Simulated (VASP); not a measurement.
# MgO (Fm-3m) in VASP: vibrations by perturbation theory with PBE

Aim: the vibrations by perturbation theory of MgO with PBE.

All numbers are computed with VASP 6.6.1; they aren't measurements. Logs are shortened: lines on timing, memory, paths and dates and some standing lists are left out, and cuts for length are marked.

**1. The cell of the first run**

It takes space group Fm-3m (No. 225, cubic). The conventional cell has a = 4.254 Å, b = 4.254 Å, c = 4.254 Å, α = 90.00°, β = 90.00°, γ = 90.00°. Mg (site symmetry m-3m) has 6 O at 2.13 Å within 2.8 Å. O (site symmetry m-3m) has 6 Mg at 2.13 Å within 2.8 Å.

**2. Vibrations by perturbation theory, PBE**

INCAR

```
PREC = Accurate
ENCUT = 600
EDIFF = 1E-8
ISMEAR = 0
SIGMA = 0.01
LREAL = False
LASPH = True
NELM = 120
ALGO = Normal
ISIF = 2
LWAVE = False
LCHARG = False
GGA = PE
NBANDS = 11
IBRION = 8
NSW = 1
LEPSILON = True
GGA_COMPAT = False
```

KPOINTS

```
regular mesh
0
Gamma
  10 10 10
```

POSCAR

```
MgO
1.0
    0.0000000000      2.1267948278      2.1267948278
    2.1267948278      0.0000000000      2.1267948278
    2.1267948278      2.1267948278      0.0000000000
Mg O
1 1
Direct
    0.0000000000      0.0000000000      0.0000000000
    0.5000000000      0.5000000000      0.5000000000
```

Potentials or basis: VASP PAW PBE potentials, release 64 (Mg, O).

Launch:

```console
$ cat potpaw_PBE.64/Mg/POTCAR potpaw_PBE.64/O/POTCAR > POTCAR
$ mpirun -np 1 vasp_std > vasp.out
```

OUTCAR:

```text
PREC = Accurate
   ENCUT = 600
   EDIFF = 1E-8
   ISMEAR = 0
   LREAL = False
   LASPH = True
   NELM = 120
   ISIF = 2
   GGA = PE
   IBRION = 8
   NSW = 1
   LEPSILON = True

 ion  position               nearest neighbor table
   1  0.000  0.000  0.000-   2 2.13   2 2.13   2 2.13   2 2.13   2 2.13   2 2.13
   2  0.500  0.500  0.500-   1 2.13   1 2.13   1 2.13   1 2.13   1 2.13   1 2.13

  LATTYP: Found a face centered cubic cell.
 ALAT       =     4.2535896556

  Lattice vectors:

 A1 = (   0.0000000000,   2.1267948278,   2.1267948278)
 A2 = (   2.1267948278,   0.0000000000,   2.1267948278)
 A3 = (   2.1267948278,   2.1267948278,   0.0000000000)

Analysis of symmetry for initial positions (statically):
=====================================================================
 Subroutine PRICEL returns:
 Original cell was already a primitive cell.

 Routine SETGRP: Setting up the symmetry group for a
 face centered cubic supercell.

 Subroutine GETGRP returns: Found 48 space group operations
 (whereof 48 operations were pure point group operations)
 out of a pool of 48 trial point group operations.

The static configuration has the point symmetry O_h .

Analysis of symmetry for dynamics (positions and initial velocities):
=====================================================================
 Subroutine PRICEL returns:
 Original cell was already a primitive cell.

 Routine SETGRP: Setting up the symmetry group for a
 face centered cubic supercell.

 Subroutine GETGRP returns: Found 48 space group operations
 (whereof 48 operations were pure point group operations)
 out of a pool of 48 trial point group operations.

The dynamic configuration has the point symmetry O_h .

 Subroutine INISYM returns: Found 48 space group operations
 (whereof 48 operations are pure point group operations),
 and found     1 'primitive' translations

----------------------------------------------------------------------------------------

                                     Primitive cell

  volume of cell :      19.2401

  direct lattice vectors                    reciprocal lattice vectors
     0.000000000  2.126794828  2.126794828    -0.235095550  0.235095550  0.235095550
     2.126794828  0.000000000  2.126794828     0.235095550 -0.235095550  0.235095550
     2.126794828  2.126794828  0.000000000     0.235095550  0.235095550 -0.235095550

  length of vectors
     3.007742090  3.007742090  3.007742090     0.407197437  0.407197437  0.407197437

  position of ions in fractional coordinates (direct lattice)
     0.000000000  0.000000000  0.000000000
     0.500000000  0.500000000  0.500000000

  ion indices of the primitive-cell ions
   primitive index   ion index
                 1           1
                 2           2

----------------------------------------------------------------------------------------

 KPOINTS: regular mesh

Automatic generation of k-mesh.
 Grid dimensions read from file:
 generate k-points for:   10   10   10

 Generating k-lattice:

  Cartesian coordinates                     Fractional coordinates (reciprocal lattice)
    -0.023509555  0.023509555  0.023509555     0.100000000  0.000000000  0.000000000
[... 485 lines left out ...]
  ---------------------------------------------------
  free energy    TOTEN  =        -0.12735918 eV

  energy without entropy =       -0.12735918

------------------------ aborting loop because EDIFF is reached ----------------------------------------

--------------------------------------- Ionic step        2  -------------------------------------------

------------------------ aborting loop because EDIFF is reached ----------------------------------------

--------------------------------------- Ionic step        3  -------------------------------------------

------------------------ aborting loop because EDIFF is reached ----------------------------------------

 PIEZOELECTRIC TENSOR FIELD DIRECTION 3  (e Angst)
 -----------------------------------------------------------------------------
    -0.00015  0.00000  0.00000           ( -0.00001  0.00000  0.00000)
     0.00000 -0.00015  0.00000           (  0.00000 -0.00001  0.00000)
     0.00000  0.00000 -0.00017           (  0.00000  0.00000 -0.00001)

 PIEZOELECTRIC TENSOR FIELD DIRECTION 3  (C/m^2)
 -----------------------------------------------------------------------------
    -0.00012  0.00000  0.00000
     0.00000 -0.00012  0.00000
     0.00000  0.00000 -0.00014

--------------------------------------- Ionic step        4  -------------------------------------------

------------------------ aborting loop because EDIFF is reached ----------------------------------------

[... ionic steps 5 to 6 ...]

--------------------------------------- Ionic step        7  -------------------------------------------

 Free energy of the ion-electron system (eV)
  ---------------------------------------------------
  ---------------------------------------------------
  free energy    TOTEN  =        -0.36051699 eV

  energy without entropy =       -0.36051699

------------------------ aborting loop because EDIFF is reached ----------------------------------------

 INTERNAL STRAIN TENSOR  FOR ION    2  DIRECTION 1   (eV/Angst):
 -----------------------------------------------------------------------------
    -0.00441  0.00000  0.00000
     0.00000  0.00689 -0.00000
    -0.00000 -0.00000  0.00689

 MACROSCOPIC STATIC DIELECTRIC TENSOR (including local field effects in DFT)
 ------------------------------------------------------
           3.169567    -0.000000    -0.000000
           0.000000     3.169567    -0.000000
          -0.000000     0.000000     3.169567
 ------------------------------------------------------

 PIEZOELECTRIC TENSOR (including local field effects)  for field in x, y, z        (e  Angst)
          XX          YY          ZZ          XY          YZ          ZX
  --------------------------------------------------------------------------------
  x     0.00000     0.00000     0.00000     0.00000     0.00000     0.00000
  y     0.00000     0.00000     0.00000     0.00000     0.00000     0.00000
  z     0.00000     0.00000     0.00000     0.00000     0.00000     0.00000

 PIEZOELECTRIC TENSOR (including local field effects)  for field in x, y, z        (C/m^2)
          XX          YY          ZZ          XY          YZ          ZX
  --------------------------------------------------------------------------------
  x     0.00000     0.00000     0.00000     0.00000     0.00000     0.00000
  y     0.00000     0.00000     0.00000     0.00000     0.00000     0.00000
  z     0.00000     0.00000     0.00000     0.00000     0.00000     0.00000

 BORN EFFECTIVE CHARGES (including local field effects) (in |e|, cummulative output)
 ---------------------------------------------------------------------------------
 ion    1
    1     1.98133     0.00000    -0.00000
    2     0.00000     1.98133     0.00000
    3    -0.00000    -0.00000     1.98133
 ion    2
    1    -1.98133    -0.00000     0.00000
    2    -0.00000    -1.98133    -0.00000
    3     0.00000     0.00000    -1.98133

 INTERNAL STRAIN TENSOR FOR ION    2 for displacements in x,y,z  (eV/Angst):
          X           Y           Z          XY          YZ          ZX
  --------------------------------------------------------------------------------
  x     0.00000     0.00000     0.00000     0.00000     0.00000     0.00000
  y     0.00000     0.00000     0.00000     0.00000     0.00000     0.00000
  z     0.00000     0.00000     0.00000     0.00000     0.00000     0.00000

 SECOND DERIVATIVES (NOT SYMMETRIZED)
 ------------------------------------
               1X          1Y          1Z          2X          2Y          2Z
  1X    -4.789618    0.000000    0.000000    4.789618    0.000000    0.000000
  1Y     0.000000   -4.789618    0.000000    0.000000    4.789618    0.000000
  1Z     0.000000    0.000000   -4.789618    0.000000    0.000000    4.789618
  2X     4.807906    0.000000    0.000000   -4.807906    0.000000    0.000000
  2Y     0.000000    4.807906    0.000000    0.000000   -4.807906    0.000000
  2Z     0.000000    0.000000    4.807906    0.000000    0.000000   -4.807906

 Eigenvectors and eigenvalues of the dynamical matrix
 ----------------------------------------------------

   1 f  =   11.027382 THz    69.287086 2PiTHz  367.833875 cm-1    45.605568 meV
             X         Y         Z           dx          dy          dz
      0.000000  0.000000  0.000000     0.629334   -0.000000   -0.000000
      2.126795  2.126795  2.126795    -0.777135    0.000000    0.000000
[... 21 lines left out ...]
   6 f/i=    0.010276 THz     0.064569 2PiTHz    0.342786 cm-1     0.042500 meV
             X         Y         Z           dx          dy          dz
      0.000000  0.000000  0.000000    -0.070572    0.773924   -0.000000
      2.126795  2.126795  2.126795    -0.057150    0.626734    0.000000

--------------------------------------------------------------------------------------------------------

 MACROSCOPIC STATIC DIELECTRIC TENSOR IONIC CONTRIBUTION
 ------------------------------------------------------
           7.693817     0.000000    -0.000000
           0.000000     7.693817    -0.000000
          -0.000000    -0.000000     7.693817
 ------------------------------------------------------

 ELASTIC MODULI CONTR FROM IONIC RELAXATION (kBar)
 Direction    XX          YY          ZZ          XY          YZ          ZX
 --------------------------------------------------------------------------------
 XX           0.0000      0.0000      0.0000      0.0000      0.0000      0.0000
 YY           0.0000      0.0000      0.0000      0.0000      0.0000      0.0000
 ZZ           0.0000      0.0000      0.0000      0.0000      0.0000      0.0000
 XY           0.0000      0.0000      0.0000      0.0000      0.0000      0.0000
 YZ           0.0000      0.0000      0.0000      0.0000      0.0000      0.0000
 ZX           0.0000      0.0000      0.0000      0.0000      0.0000      0.0000
 --------------------------------------------------------------------------------

 PIEZOELECTRIC TENSOR IONIC CONTR  for field in x, y, z        (C/m^2)
          XX          YY          ZZ          XY          YZ          ZX
  --------------------------------------------------------------------------------
  x     0.00000     0.00000     0.00000     0.00000     0.00000     0.00000
  y     0.00000     0.00000     0.00000     0.00000     0.00000     0.00000
  z     0.00000     0.00000     0.00000     0.00000     0.00000     0.00000
```

Wall time 5.7 min (1 thread of AMD EPYC, shared host); peak memory 0.18 GiB.

What came out:

| Property | Result |
| --- | --- |
| Electronic dielectric tensor (diagonal) | 3.17 |
| Born charges (mean of the diagonal) | Mg +1.98; O -1.98 e |
| Highest phonon frequency at Γ, LO-TO splitting left out | 368 cm⁻¹ |

Phonon frequencies in cm⁻¹ (negative: imaginary):
| q point | frequencies |
| --- | --- |
| (0.000, 0.000, 0.000) | 0 0 0 368 368 368 |

Electronic dielectric tensor:
```
3.17 0.00 0.00
0.00 3.17 0.00
0.00 0.00 3.17
```

Born effective charge tensors (e):
atom 1, Mg
```
1.98 0.00 0.00
0.00 1.98 0.00
0.00 0.00 1.98
```
atom 2, O
```
-1.98  0.00  0.00
 0.00 -1.98  0.00
 0.00  0.00 -1.98
```
